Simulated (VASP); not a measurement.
Write the native input for VASP 6.6.1 that does the following.

| Quantity | Value |
| --- | --- |
| Task | single point |
| Functional | PBE |
| Potentials or basis | VASP PAW PBE potentials, release 64 (Ti_sv, B) |
| Cutoff | 500 eV |
| k mesh | 1 × 1 × 1 |
| Occupations | methfessel-paxton, width 0.1 eV |
| Spin | no spin polarisation |
| Dipole correction | no |
| Further INCAR settings | LREAL = Auto; ALGO = Normal; EDIFF = 1e-06; NBANDS = 132 |

The structure of TiB2 lies in POSCAR:

```
TiB2
1.0
    6.0635047501      0.0000000578      0.0000000000
   -4.5476286377      7.8767236809      0.0000000000
    0.0000000000      0.0000000000      6.4483601540
Ti B
12 24
Direct
    0.0000000000      0.0000000000      0.0000000000
    0.0000000000      0.0000000000      0.5000000000
    0.0000000000      0.3333333333      0.0000000000
    0.0000000000      0.3333333333      0.5000000000
    0.0000000000      0.6666666667      0.0000000000
    0.0000000000      0.6666666667      0.5000000000
    0.5000000000      0.0000000000      0.0000000000
    0.5000000000      0.0000000000      0.5000000000
    0.5000000000      0.3333333333      0.0000000000
    0.5000000000      0.3333333333      0.5000000000
    0.5000000000      0.6666666667      0.0000000000
    0.5000000000      0.6666666667      0.5000000000
    0.1666666666      0.2222222222      0.2500000000
    0.3333333334      0.1111111111      0.2500000000
    0.1666666666      0.2222222222      0.7500000000
    0.3333333334      0.1111111111      0.7500000000
    0.1666666666      0.5555555556      0.2500000000
    0.3333333334      0.4444444444      0.2500000000
    0.1666666666      0.5555555556      0.7500000000
    0.3333333334      0.4444444444      0.7500000000
    0.1666666666      0.8888888889      0.2500000000
    0.3333333334      0.7777777778      0.2500000000
    0.1666666666      0.8888888889      0.7500000000
    0.3333333334      0.7777777778      0.7500000000
    0.6666666666      0.2222222222      0.2500000000
    0.8333333333      0.1111111111      0.2500000000
    0.6666666666      0.2222222222      0.7500000000
    0.8333333333      0.1111111111      0.7500000000
    0.6666666666      0.5555555556      0.2500000000
    0.8333333333      0.4444444444      0.2500000000
    0.6666666666      0.5555555556      0.7500000000
    0.8333333333      0.4444444444      0.7500000000
    0.6666666666      0.8888888889      0.2500000000
    0.8333333333      0.7777777778      0.2500000000
    0.6666666666      0.8888888889      0.7500000000
    0.8333333333      0.7777777778      0.7500000000
```

These files were run (other wordings do the same):

INCAR

```
ALGO = Normal ; EDIFF = 1E-6
ENCUT = 500 ; GGA = PE
GGA_COMPAT = F ; ISIF = 2
ISMEAR = 1 ; LASPH = T
LCHARG = F ; LREAL = Auto
LWAVE = F ; NBANDS = 132
NELM = 120 ; PREC = Accurate
SIGMA = 0.1
```

KPOINTS

```
k-points
0
Gamma
  1 1 1
```

Potentials or basis: VASP PAW PBE potentials, release 64 (Ti_sv, B).

Launch:

```bash
$ cat potpaw_PBE.64/Ti_sv/POTCAR potpaw_PBE.64/B/POTCAR > POTCAR
$ mpirun -np 1 vasp_gam > vasp.out
```

Results of the run:

The pressure is 2.8 GPa. The largest force is 0.242 eV/Å.

Caveat: the k points lie up to 1.06 Å⁻¹ apart, too coarse for converged energies, forces and pressures.

Wall time 100 s on 1 thread of Intel Xeon 8481C, with other jobs on the host, peak memory 0.37 GiB.
